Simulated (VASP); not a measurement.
ZnCu3: single point with PBE

System: ZnCu3, a slab with vacuum.

```
Cu Zn
1.0
     2.56651    0.00000    0.00000
     0.00000    2.56651    0.00000
     0.00000    0.00000   21.44440
Cu Zn
3 1
Direct
  0.25000 0.25000 0.37507
  0.25000 0.25000 0.54272
  0.75000 0.75000 0.62493
  0.75000 0.75000 0.45728
```

- Program: VASP 6.6.1
- Task: single point
- Functional: PBE
- Potentials or basis: VASP PAW PBE potentials, release 64 (Cu, Zn)
- Cutoff: 520 eV
- k mesh: 14 × 14 × 1
- Occupations: fermi-dirac, width 0.1 eV
- Spin: no spin polarisation
- Dipole correction: yes
- Further INCAR settings: ALGO = Normal; EDIFF = 1e-06; NBANDS = 30

* Largest force: 0.377 eV/Å
* Band gap on the k mesh: zero (an odd number of electrons rules out a gap without spin polarisation)

Forces on the atoms (eV/Å):
```
Cu   0.000  0.000 -0.377
Cu   0.000  0.000  0.227
Cu   0.000  0.000  0.100
Zn   0.000  0.000  0.050
```

Levels at points of the mesh, in eV from the Fermi level:
| k point | band 20 | band 21 | band 22 | band 23 | band 24 | band 25 | band 26 | band 27 |
| --- | --- | --- | --- | --- | --- | --- | --- | --- |
| (0.00, 0.00, 0.00) | -1.87 | -1.73 | -1.73 | -1.54 | -0.82 | 0.78 | 4.32 | 4.34 |
| (0.50, 0.00, 0.00) | -1.68 | -1.50 | -1.16 | -0.68 | -0.21 | 2.68 | 2.94 | 4.93 |
| (0.50, 0.50, 0.00) | -1.16 | 1.32 | 1.32 | 3.96 | 3.96 | 5.07 | 5.52 | 6.86 |

Wall time 3.1 min on 1 thread of Intel(R) Xeon(R) Platinum 8488C (Sapphire Rapids) (shared host), peak memory 0.32 GiB.
